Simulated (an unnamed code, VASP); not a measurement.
GaCo: VASP beside the unnamed code

```
Ga Co
1.0
     2.87800    0.00000    0.00000
     0.00000    2.87800    0.00000
     0.00000    0.00000    2.87800
Ga Co
1 1
Cartesian
  1.4390 1.4390 1.4390
  0.0000 0.0000 0.0000
```

Alike in both runs: task relaxation of cell and atoms; functional revPBE; k mesh 9 × 9 × 9; occupations methfessel-paxton of order 1, width 0.2 eV; collinear spin; Hubbard terms Co d U = 3.5 eV.

|  | VASP | unnamed code |
| --- | --- | --- |
| version | VASP 6.6.1 | unnamed code |
| potentials or method | VASP PAW PBE potentials, release 64 (Ga_d, Co) | unnamed-code PAW |
| plane-wave cutoff (eV) | 600 | 420 |
| valence electrons in the cell | 22 | 30 |

The unnamed code gave:

```
gap on the k mesh at the Fermi level, each at its own relaxed structure (eV) : none
net moment per atom (μB)                                                     : 0.74
size of the moment on the site where the two differ most (μB)                : 0.06
relaxed volume (Å³/atom)                                                     : 13.98
relaxed cell length with the largest relative difference (Å)                 : 3.035
```

Task: What did VASP give for the same quantities?

Result: gap on the k mesh at the Fermi level, each at its own relaxed structure (eV): none; net moment per atom (μB): 0.74; size of the moment on the site where the two differ most (μB): 0.08; relaxed volume (Å³/atom): 13.71; relaxed cell length with the largest relative difference (Å): 3.015.

VASP's potentials were made for PBE, not for revPBE. Site moments also hang on the region over which each program counts them. The programs project onto different local orbitals, so the same U acts differently, and such runs can settle in different states. A gap of «none» marks a metal or a gap that the smearing closes. VASP's potentials hold 22 valence electrons a cell and the unnamed code's 30, so a difference there can come from the potentials and not from the codes.

Noted on VASP's run: the volume moved by over 15 %. Noted on the unnamed code's run: the magnetic or orbital state may not be the lowest; the volume moved by over 15 %; the plane-wave basis is chosen anew once the cell has moved, so the energies of steps on either side of that aren't comparable.

Time and hardware:

- unnamed code: 88 s of wall time on 1 thread of an Intel Xeon at 2.3 GHz, started by `dft run input.yaml --threads 1 --pin off --max-ram 3584MiB --backend cpu --events-out ev --progress --plain --runs-dir out`.

Each run was timed once on a host shared with other jobs, which can slow it. The unnamed code's time covers its whole relaxation, of 13 steps. The unnamed code was a development build.
